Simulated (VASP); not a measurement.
Ba2Cd, 3 atoms in the cell. The structure is tetragonal, space group I4/mmm (No. 139). The conventional cell has a = 4.229 Å, b = 4.229 Å, c = 15.200 Å, α = 90.00°, β = 90.00°, γ = 90.00°. Within 4.8 Å of Ba (site symmetry 4mm) lie 4 Cd at 3.58 Å and 9 Ba at 3.95 to 4.72 Å. Cd (site symmetry 4/mmm) has 8 Ba at 3.58 Å and 4 Cd at 4.23 Å within 4.7 Å.  This cell differs from its parent crystal: equal xx and yy strain of -1 %.

```yaml
Program: VASP 6.6.1
Task: single point
Functional: PBEsol
Potentials_or_basis: VASP PAW PBE potentials, release 64 (Ba_sv, Cd)
Cutoff: 520 eV
k_mesh: 14 × 14 × 14
Occupations: fermi-dirac, width 0.05 eV
Spin: no spin polarisation
Dipole_correction: no
Further_INCAR_settings: ALGO = Normal; EDIFF = 1e-06; NBANDS = 23
```

Potentials or basis: VASP PAW PBE potentials, release 64 (Ba_sv, Cd).

Run with:

```console
$ cat potpaw_PBE.64/Ba_sv/POTCAR potpaw_PBE.64/Cd/POTCAR > POTCAR
$ mpirun -np 1 vasp_std > vasp.out
```

Hardware: 1 thread of Intel Xeon 8259CL, on a shared host.

Q: Estimate the wall time of this run.

A: Run time: 57 min on 1 thread of Intel Xeon 8259CL, on a shared host, peak memory 1.1 GiB. Counts: scf iterations 12, k points 244.
